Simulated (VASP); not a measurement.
Wanted: the native input for a VASP 6.6.1 run.

```yaml
Task: single point
Functional: PBE
Potentials_or_basis: VASP PAW PBE potentials, release 64 (Ac, As)
Cutoff: 500 eV
k_mesh: 8 × 8 × 8
Occupations: gaussian, width 0.05 eV
Spin: no spin polarisation
Dipole_correction: no
Further_INCAR_settings: ALGO = Normal; EDIFF = 1e-06; NBANDS = 15
```

The structure of AcAs lies in POSCAR:

```
AcAs
1.0
    0.0000000000      3.6067796928      3.6067796928
    3.6067796928      0.0000000000      3.6067796928
    3.6067796928      3.6067796928      0.0000000000
Ac As
1 1
Direct
    0.0000000000      0.0000000000      0.0000000000
    0.2500000000      0.2500000000      0.2500000000
```

One way to write it, as run:

INCAR

```
ALGO     = Normal         # electronic algorithm
EDIFF    = 1E-6           # SCF threshold, eV
ENCUT    = 500            # plane-wave cutoff, eV
GGA      = PE             # functional
GGA_COMPAT= F            
ISIF     = 2              # what is computed and relaxed
ISMEAR   = 0              # smearing method
LASPH    = T              # aspherical terms in the spheres
LCHARG   = F              # write CHGCAR
LMAXMIX  = 6              # l up to which the mixer works
LREAL    = F              # projectors in reciprocal space
LWAVE    = F              # write WAVECAR
NBANDS   = 15             # bands
NELM     = 200            # most SCF steps
PREC     = Accurate       # precision mode
SIGMA    = 0.05           # smearing width, eV
```

KPOINTS

```
k-points
0
Gamma
  8 8 8
```

Potentials or basis: VASP PAW PBE potentials, release 64 (Ac, As).

Launch:

```sh
$ cat potpaw_PBE.64/Ac/POTCAR potpaw_PBE.64/As/POTCAR > POTCAR
$ mpirun -np 1 vasp_std > vasp.out
```

Results of the run:

* Pressure: -2.3 GPa
* Band gap on the k mesh: 1.05 eV (least direct gap 1.51 eV)

Caveat: spin-orbit coupling is left out, which moves the levels of the heavy elements.

It took 87 s on 1 thread of Intel Xeon 8259CL (shared host), peak memory 0.27 GiB.
